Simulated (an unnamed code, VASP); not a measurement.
One calculation of TlBr, two programs

The input INCAR:

```
SYSTEM = TlBr
AGGAC = 1.0 ; AGGAX = 1.0
ALDAC = 0.0 ; ALDAX = 1.0
ALGO = Normal ; EDIFF = 1E-6
ENCUT = 500 ; GGA = B5
GGA_COMPAT = .FALSE. ; ISIF = 2
ISMEAR = 0 ; LASPH = .TRUE.
LCHARG = .TRUE. ; LELF = .TRUE.
LREAL = .FALSE. ; LVHAR = .TRUE.
LWAVE = .FALSE. ; NBANDS = 17
NELM = 120 ; PREC = Accurate
SIGMA = 0.01
```

KPOINTS

```
k-points
0
G
  4 4 4
  0 0 0
```

POSCAR

```
TlBr
1.0
    3.9800000000      0.0000000000      0.0000000000
    0.0000000000      3.9800000000      0.0000000000
    0.0000000000      0.0000000000      3.9800000000
Tl Br
1 1
Direct
    0.0000000000      0.0000000000      0.0000000000
    0.5000000000      0.5000000000      0.5000000000
```

Input for the unnamed code:

```yaml
crystal:
  lattice:
    bravais: cubic
    a: 3.98
  space_group: 221
  atoms:
    - { symbol: Tl, position: [0.0, 0.0, 0.0] }
    - { symbol: Br, position: [0.5, 0.5, 0.5] }
basis:
  ecutwfc: 517.016338673772
kpoints:
  mp_grid:
    grid: [4, 4, 4]
    shift: [0.0, 0.0, 0.0]
hamiltonian:
  xc: blyp
scf:
  occupations:
    method: fixed
output:
  stress: true
```

Alike in both runs: task single point; functional BLYP; k mesh 4 × 4 × 4; no spin polarisation.

|  | VASP | unnamed code |
| --- | --- | --- |
| version | VASP 6.6.1 | unnamed code |
| potentials or method | VASP PAW PBE potentials, release 64 (Tl_d, Br), cutoff 500 eV | plane waves, PAW |
| occupations | gaussian, width 0.01 eV | fixed |
| valence electrons in the cell | 20 | 20 |

VASP gave:

```
pressure (GPa) : 3.7
```

Which values does the unnamed code return?

Pressure (GPa): 3.6.

VASP's potentials were made for PBE, not for BLYP.

Spin-orbit coupling is off throughout.
